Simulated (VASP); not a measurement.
Set up this calculation in VASP 6.6.1, as the native input.

```
Task                   : single point
Functional             : PBE
Potentials or basis    : VASP PAW PBE potentials, release 64 (Ta_pv, Te)
Cutoff                 : 500 eV
k mesh                 : 7 × 7 × 7
Occupations            : gaussian, width 0.014 eV
Spin                   : no spin polarisation
Dipole correction      : no
Further INCAR settings : ALGO = Normal; EDIFF = 1e-06; NBANDS = 16
```

The structure of TaTe lies in POSCAR:

```
TaTe
1.0
    3.6169455900      0.0000000000      0.0000000000
    0.0000000000      3.6169455900      0.0000000000
    0.0000000000      0.0000000000      3.6169455900
Ta Te
1 1
Direct
    0.0000000000      0.0000000000      0.0000000000
    0.5000000000      0.5000000000      0.5000000000
```

These files were run (other wordings do the same):

INCAR

```
ALGO     = Normal         # electronic algorithm
EDIFF    = 1E-6           # SCF threshold, eV
ENCUT    = 500            # plane-wave cutoff, eV
GGA      = PE             # functional
GGA_COMPAT= F            
ISIF     = 2              # what is computed and relaxed
ISMEAR   = 0              # smearing method
LASPH    = T              # aspherical terms in the spheres
LCHARG   = F              # write CHGCAR
LREAL    = F              # projectors in reciprocal space
LWAVE    = F              # write WAVECAR
NBANDS   = 16             # bands
NELM     = 120            # most SCF steps
PREC     = Accurate       # precision mode
SIGMA    = 0.014          # smearing width, eV
```

KPOINTS

```
k-points
0
Gamma
  7 7 7
```

Potentials or basis: VASP PAW PBE potentials, release 64 (Ta_pv, Te).

Command:

```console
$ cat potpaw_PBE.64/Ta_pv/POTCAR potpaw_PBE.64/Te/POTCAR > POTCAR
$ mpirun -np 1 vasp_std > vasp.out
```

Results of the run:

```yaml
Pressure: -16.6 GPa
Band_gap_on_the_k_mesh: zero (an odd number of electrons rules out a gap without spin polarisation)
```

Caveat: the cell stands under tension; spin-orbit coupling is left out, which moves the levels of the heavy elements.

Run time: 26 s on 1 thread of Intel Xeon 8259CL (shared host), peak memory 0.16 GiB.
